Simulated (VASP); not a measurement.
# MoSe2 in VASP: further runs

The runs below take MoSe2 through single point, with HSE06, PBE0.

Program: VASP 6.6.1. These are calculated values, not measurements. Logs are shortened: lines on timing, memory, paths and dates and some standing lists are left out, and cuts for length are marked.

**1. The cell of the first run**

The cell holds a slab with vacuum, 3 atoms: a = 3.281 Å, b = 3.281 Å, c = 30.978 Å, α = 90.00°, β = 90.00°, γ = 120.00°.

**2. Single point, HSE06**

POSCAR reads:

```
MoSe2
1.0
    3.2811762792      0.0000000000      0.0000000000
   -1.6405881396      2.8415820121      0.0000000000
    0.0000000000      0.0000000000     30.9777226384
Mo Se
1 2
Direct
    0.3333333333      0.6666666667      0.2905313636
    0.6666666667      0.3333333333      0.3438021186
    0.6666666667      0.3333333333      0.2372606086
```

INCAR.step1 reads:

```
PREC     = Accurate       # precision mode
ENCUT    = 400            # plane-wave cutoff, eV
EDIFF    = 1E-5           # SCF threshold, eV
ISMEAR   = -1             # smearing method
SIGMA    = 0.02           # smearing width, eV
LREAL    = F              # projectors in reciprocal space
LASPH    = T              # aspherical terms in the spheres
NELM     = 120            # most SCF steps
ALGO     = Normal         # electronic algorithm
ISIF     = 2              # what is computed and relaxed
LWAVE    = T              # write WAVECAR
LCHARG   = F              # write CHGCAR
LDIPOL   = T            
IDIPOL   = 3            
DIPOL    = 0.5 0.5 0.291
NBANDS   = 20             # bands
GGA      = PE             # functional
GGA_COMPAT= F            
NELMDL   = -8
```

INCAR.step2 reads:

```
PREC     = Accurate       # precision mode
ENCUT    = 400            # plane-wave cutoff, eV
EDIFF    = 1E-6           # SCF threshold, eV
ISMEAR   = -1             # smearing method
SIGMA    = 0.02           # smearing width, eV
LREAL    = F              # projectors in reciprocal space
LASPH    = T              # aspherical terms in the spheres
NELM     = 120            # most SCF steps
ALGO     = Normal         # electronic algorithm
ISIF     = 2              # what is computed and relaxed
LWAVE    = F              # write WAVECAR
LCHARG   = F              # write CHGCAR
LDIPOL   = T            
IDIPOL   = 3            
DIPOL    = 0.5 0.5 0.291
GGA      = PE             # functional
LHFCALC  = T              # exact exchange
HFSCREEN = 0.2079         # screening, 1/A
PRECFOCK = Normal       
NBANDS   = 20             # bands
ISTART   = 1            
GGA_COMPAT= F
```

KPOINTS reads:

```
regular mesh
0
Gamma
  6 6 1
```

Potentials or basis: VASP PAW PBE potentials, release 64 (Mo_sv, Se).

On the command line:

```console
$ cat potpaw_PBE.64/Mo_sv/POTCAR potpaw_PBE.64/Se/POTCAR > POTCAR
$ cp INCAR.step1 INCAR
$ mpirun -np 1 vasp_std > vasp.out
$ cp INCAR.step2 INCAR
$ mpirun -np 1 vasp_std > vasp.out
```

OUTCAR:

```text
PREC = Accurate
   ENCUT = 400
   EDIFF = 1E-6
   ISMEAR = -1
   LREAL = F
   LASPH = T
   NELM = 120
   ISIF = 2
   GGA = PE
   LHFCALC = T
   HFSCREEN = 0.2079
   PRECFOCK = Normal
   ISTART = 1

 ion  position               nearest neighbor table
   1  0.333  0.667  0.291-   2 2.51   3 2.51   2 2.51   3 2.51   2 2.51   3 2.51
   2  0.667  0.333  0.344-   1 2.51   1 2.51   1 2.51
   3  0.667  0.333  0.237-   1 2.51   1 2.51   1 2.51

  LATTYP: Found a hexagonal cell.
 ALAT       =     3.2811762792
 C/A-ratio  =     9.4410418711

  Lattice vectors:

 A1 = (   3.2811762792,   0.0000000000,   0.0000000000)
 A2 = (  -1.6405881396,   2.8415820121,   0.0000000000)
 A3 = (   0.0000000000,   0.0000000000,  30.9777226384)

Analysis of symmetry for initial positions (statically):
=====================================================================
 Subroutine PRICEL returns:
 Original cell was already a primitive cell.

 Routine SETGRP: Setting up the symmetry group for a
 hexagonal supercell.

 Subroutine GETGRP returns: Found 12 space group operations
 (whereof  6 operations were pure point group operations)
 out of a pool of 24 trial point group operations.

The static configuration has the point symmetry C_3v.
 The point group associated with its full space group is D_3h.

Analysis of symmetry for dynamics (positions and initial velocities):
=====================================================================
 Subroutine PRICEL returns:
 Original cell was already a primitive cell.

 Routine SETGRP: Setting up the symmetry group for a
 hexagonal supercell.

 Subroutine GETGRP returns: Found 12 space group operations
 (whereof  6 operations were pure point group operations)
 out of a pool of 24 trial point group operations.

The dynamic configuration has the point symmetry C_3v.
 The point group associated with its full space group is D_3h.

 Subroutine INISYM returns: Found 12 space group operations
 (whereof  6 operations are pure point group operations),
 and found     1 'primitive' translations

[... 83 lines left out ...]
   NFREE  =      0    steps in history (QN), initial steepest desc. (CG)
   ISIF   =      2    stress and relaxation
   ISYM   =      3    0-nonsym 1-usesym 2-fastsym
   POTIM  = 0.5000    time-step for ionic-motion
   TEBEG  =    0.0;   TEEND  =   0.0 temperature during run
   PSTRESS=    0.0 pullay stress
   NELECT =      26.0000    total number of electrons
   NUPDOWN=      -1.0000    fix difference up-down
   EMIN   =  10.00;   EMAX   =-10.00  energy-range for DOS
   EFERMI =   0.00;   METHOD = LEGACY
   ISMEAR =    -1;   SIGMA  =   0.02  broadening in eV -4-tet -1-fermi 0-gaus
   EFERMI_NEDOS =   21; number of points for ismear=-14 and -15
   IALGO  =     38    algorithm
   IMIX   =      1    mixing-type and parameters
     AMIX     =   0.40;   BMIX     =  1.00
     AMIX_MAG =   1.60;   BMIX_MAG =  1.00
  volume/ion in A,a.u.               =      96.28       649.70
  Fermi-wavevector in a.u.,A,eV,Ry     =   0.733702  1.386495  7.324264  0.538318
  Thomas-Fermi vector in A             =   1.826475
   LORBIT       =      0    0 simple, 1 ext, 2 COOP (PROOUT), +10 PAW based schemes
   GGA     = PE    functional components
   LHFCALC =     T    Hartree Fock is set to
   PRECFOCK=normal    Normal, Fast or Accurate (Low or Medium for compatibility)
   ENCUT4O =  -1.0   cutoff for four orbital integrals eV
   NKREDX  =     1    reduce k-point grid by
   NKREDY  =     1    reduce k-point grid by
   NKREDZ  =     1    reduce k-point grid by
   AEXX    =    0.2500 exact exchange contribution
   HFSCREEN=    0.2079 screening length (either q_TF or 0.3 A-1)
   HFSCREENC=   0.2079 screening length for correlation (either q_TF or 0.3 A-1)
   ENCUTFOCK=  -1.0 apply spherical cutoff to Coloumb kernel
   IVDW    =     0    specifies the selected vdW correction
   LEPSILON=     F    determine dielectric tensor
   LRPA    =     F    only Hartree local field effects (RPA)
 non-spin polarized calculation
  energy-cutoff  :      400.00
  volume of cell :      288.83
 maximum number of plane-waves:      5321
 NGX is ok and might be reduce to    24
  NGX = 18; NGY = 18; NGZ =160

 number of electron      25.9999997 magnetization

 dipolmoment           0.000000      0.000000      0.000001 electrons x Angstroem

 Free energy of the ion-electron system (eV)
  ---------------------------------------------------
  ext. energy  EPLUGINS =         0.00000000
  ---------------------------------------------------
  free energy    TOTEN  =       -24.03151596 eV

  energy without entropy =      -24.03151596  energy(sigma->0) =      -24.03151596

 E-fermi :  -2.6802     XC(G=0):  -2.1190

 val. band max:       -3.3415176506   @ k =   0.3333   0.3333   0.0000
 cond. band min:      -1.3611860044   @ k =   0.3333   0.3333   0.0000
 fundamental gap:      1.9803316462
 Fermi energy:        -2.6802240211

 k-point     1 :       0.0000    0.0000    0.0000
  band No.  band energies     occupation
      1     -68.1706      2.00000
      2     -40.9303      2.00000
      3     -40.7035      2.00000
      4     -40.7035      2.00000
      5     -19.1822      2.00000
      6     -17.9664      2.00000
[... 150 lines left out ...]
     19       4.4039      0.00000
     20       6.4287      0.00000

------------------------ aborting loop because EDIFF is reached ----------------------------------------

 vacuum level on the upper side and lower side of the slab       (xc-potential included)         0.001         0.001

  FORCE on cell =-STRESS in cart. coord.  units (eV):
  Direction    XX          YY          ZZ          XY          YZ          ZX
  --------------------------------------------------------------------------------------
  -------------------------------------------------------------------------------------
  Total       -0.0966601     -0.0966601     -0.1102228      0.0000000      0.0000000      0.0000000
  in kB       -0.5361900     -0.5361900     -0.6114244      0.0000000      0.0000000      0.0000000
  external PRESSURE =      -0.5612682 kB  Pullay stress =       0.0000000 kB

 VOLUME and BASIS-vectors are now :
 -----------------------------------------------------------------------------
  energy-cutoff  :      400.00
  volume of cell :      288.83
      direct lattice vectors                 reciprocal lattice vectors
     3.281176279  0.000000000  0.000000000     0.304768752  0.175958321  0.000000000
    -1.640588140  2.841582012  0.000000000     0.000000000  0.351916642  0.000000000
     0.000000000  0.000000000 30.977722638     0.000000000  0.000000000  0.032281263

 POSITION                                       TOTAL-FORCE (eV/Angst)
 -----------------------------------------------------------------------------------
     -0.00000      1.89439      9.00000         0.000000      0.000000      0.000000
      1.64059      0.94719     10.65021        -0.000000     -0.000000      0.002306
      1.64059      0.94719      7.34979        -0.000000     -0.000000     -0.002306
 -----------------------------------------------------------------------------------
    total drift:                               -0.000001      0.000001      0.000002

  FREE ENERGIE OF THE ION-ELECTRON SYSTEM (eV)
  ---------------------------------------------------
  free  energy   TOTEN  =       -24.0315159587 eV

  energy  without entropy=      -24.0315159587  energy(sigma->0) =      -24.03151596

 vacuum level on the upper side and lower side of the slab         2.384         2.384
```

OSZICAR.step1:

```text
N       E                     dE             d eps       ncg     rms          rms(c)
DAV:   1     0.124140695794E+03    0.12414E+03   -0.11656E+04   392   0.791E+02
DAV:   2    -0.900604913761E+01   -0.13315E+03   -0.12893E+03   400   0.180E+02
DAV:   3    -0.208081517159E+02   -0.11802E+02   -0.11744E+02   388   0.467E+01
[... 14 lines left out ...]
DAV:  18    -0.199533930086E+02   -0.99548E-04   -0.96533E-06   272   0.125E-02    0.971E-03
DAV:  19    -0.199534936252E+02   -0.10062E-03   -0.50300E-06   280   0.713E-03    0.266E-03
DAV:  20    -0.199535402423E+02   -0.46617E-04   -0.17462E-06   240   0.590E-03    0.327E-03
DAV:  21    -0.199535582180E+02   -0.17976E-04   -0.99630E-07   248   0.332E-03    0.136E-03
DAV:  22    -0.199535673398E+02   -0.91218E-05   -0.26705E-07   212   0.181E-03
   1 F= -.19953567E+02 E0= -.19953567E+02  d E =-.120371E-11
```

Run time: 40 min. Hardware: 1 thread of Intel Xeon Platinum 8259CL at 2.50GHz (Skylake/Cascade Lake), shared host; peak memory 0.47 GiB.

What came out:

```
Free energy            : -24.0315 eV
Band gap on the k mesh : 1.98 eV
```

Forces on the atoms (eV/Å):
```
Mo   0.000  0.000  0.000
Se   0.000  0.000  0.002
Se   0.000  0.000 -0.002
```

Levels at points of the mesh, in eV from the valence-band top:
```
           k point  band 9  band 10  band 11  band 12  band 13  band 14  band 15  band 16  band 17  band 18
(0.00, 0.00, 0.00)   -2.58    -2.16    -1.33    -1.33    -0.34     3.63     3.63     3.93     3.93     5.32
(0.50, 0.00, 0.00)   -4.46    -3.23    -2.22    -0.88    -0.82     2.55     3.04     4.43     5.03     6.33
```

Caveat: the PAW data sets were made with another functional, which shifts forces and pressure a little.

**3. Single point, PBE0**

This run uses another cell than the first one.

POSCAR reads:

```
MoSe2
1.0
    3.3189260844      0.0000000000      0.0000000000
   -1.6594630422      2.8742743024      0.0000000000
    0.0000000000      0.0000000000     30.9777226384
Mo Se
1 2
Direct
    0.3333333333      0.6666666667      0.2905313636
    0.6666666667      0.3333333333      0.3439031010
    0.6666666667      0.3333333333      0.2371596262
```

INCAR.step1 reads:

```
PREC = Accurate ; ENCUT = 400
EDIFF = 1E-5 ; ISMEAR = 0
SIGMA = 0.01 ; LREAL = False
LASPH = True ; NELM = 120
ALGO = Normal ; ISIF = 2
LWAVE = True ; LCHARG = False
LDIPOL = True ; IDIPOL = 3
DIPOL = 0.5 0.5 0.291 ; GGA = PE
NBANDS = 20 ; GGA_COMPAT = False
NELMDL = -8
```

INCAR.step2 reads:

```
PREC = Accurate ; ENCUT = 400
EDIFF = 1E-6 ; ISMEAR = 0
SIGMA = 0.01 ; LREAL = False
LASPH = True ; NELM = 120
ALGO = Normal ; ISIF = 2
LWAVE = False ; LCHARG = False
LDIPOL = True ; IDIPOL = 3
DIPOL = 0.5 0.5 0.291 ; GGA = PE
LHFCALC = True ; AEXX = 0.25
PRECFOCK = Normal ; ISTART = 1
NBANDS = 20 ; GGA_COMPAT = False
```

KPOINTS is that of step 2.

Potentials or basis: VASP PAW PBE potentials, release 64 (Mo_sv, Se).

On the command line:

```console
$ cat potpaw_PBE.64/Mo_sv/POTCAR potpaw_PBE.64/Se/POTCAR > POTCAR
$ cp INCAR.step1 INCAR
$ mpirun -np 1 vasp_std > vasp.out
$ cp INCAR.step2 INCAR
$ mpirun -np 1 vasp_std > vasp.out
```

It took 34 min on 1 thread of Intel Xeon Platinum 8259CL at 2.50GHz (Skylake/Cascade Lake), shared host; peak memory 0.37 GiB.

The run converged. Its results:

* Free energy: -26.2344 eV
* Largest force: 0.268 eV/Å
* Band gap on the k mesh: 2.55 eV

Forces on the atoms (eV/Å):
```
Mo   0.000  0.000  0.000
Se   0.000  0.000 -0.268
Se   0.000  0.000  0.268
```

Levels at points of the mesh, in eV from the valence-band top:
```csv
k point,band 9,band 10,band 11,band 12,band 13,band 14,band 15,band 16,band 17,band 18
"(0.00, 0.00, 0.00)",-2.62,-2.09,-1.37,-1.37,-0.28,4.22,4.22,4.51,4.51,5.89
"(0.50, 0.00, 0.00)",-4.43,-3.23,-2.18,-0.90,-0.86,3.14,3.65,5.07,5.63,6.97
```

Caveat: the PAW data sets were made with another functional, which shifts forces and pressure a little.
